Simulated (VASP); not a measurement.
A run of VASP 6.6.1 is set up as follows.

Contents of INCAR:

```
  ALGO = Normal
  EDIFF = 1E-7
  ENCUT = 520
  GGA = PE
  ISIF = 2
  ISMEAR = 0
  ISPIN = 2
  LASPH = True
  LCHARG = False
  LORBIT = 11
  LREAL = False
  LWAVE = False
  MAGMOM = 0 0 0 1 1 0
  NBANDS = 26
  NELM = 150
  PREC = Accurate
  SIGMA = 0.1
```

KPOINTS

```
k-points
0
Gamma
  4 4 4
```

Contents of POSCAR:

```
B3N2Cl
1.0
    4.2008935400      0.0000000000      0.0000000000
    0.0000000000      4.2008935400      0.0000000000
    0.0000000000      0.0000000000      4.6026733000
B N Cl
3 2 1
Direct
    0.0000000000      0.5000000000      0.9923302200
    0.5000000000      0.0000000000      0.9923302200
    0.0000000000      0.0000000000      0.5456385600
    0.0000000000      0.5000000000      0.5133426300
    0.5000000000      0.0000000000      0.5133426300
    0.5000000000      0.5000000000      0.0685945900
```

Potentials or basis: VASP PAW PBE potentials, release 64 (B, N, Cl).

The run is started by

```console
$ cat potpaw_PBE.64/B/POTCAR potpaw_PBE.64/N/POTCAR potpaw_PBE.64/Cl/POTCAR > POTCAR
$ mpirun -np 1 vasp_std > vasp.out
```

Problem. Estimate the site moments.

Solution. B -0.01, -0.02 (each value once); N +0.08; Cl -0.00 μB.

Problem. Predict the largest force.

Solution. 1.628 eV/Å.

Problem. Estimate the net moment.

Solution. 0.17 μB per cell.

Forces on the atoms (eV/Å):
```
B    0.000  0.000 -1.208
B    0.000  0.000 -1.208
B    0.000  0.000 -0.052
N    0.000  0.000  1.628
N    0.000  0.000  1.628
Cl   0.000  0.000 -0.787
```

Caveat: the k points lie up to 0.37 Å⁻¹ apart; forces of over 1 eV/Å act on the atoms, so gaps and moduli don't describe the material at rest.

Run time: the PBE single point behind this (6 atoms in its input) took 80 s of wall time on one MPI rank of Intel Xeon 6975P-C (Granite Rapids). The host was shared with other jobs, which can slow a run.
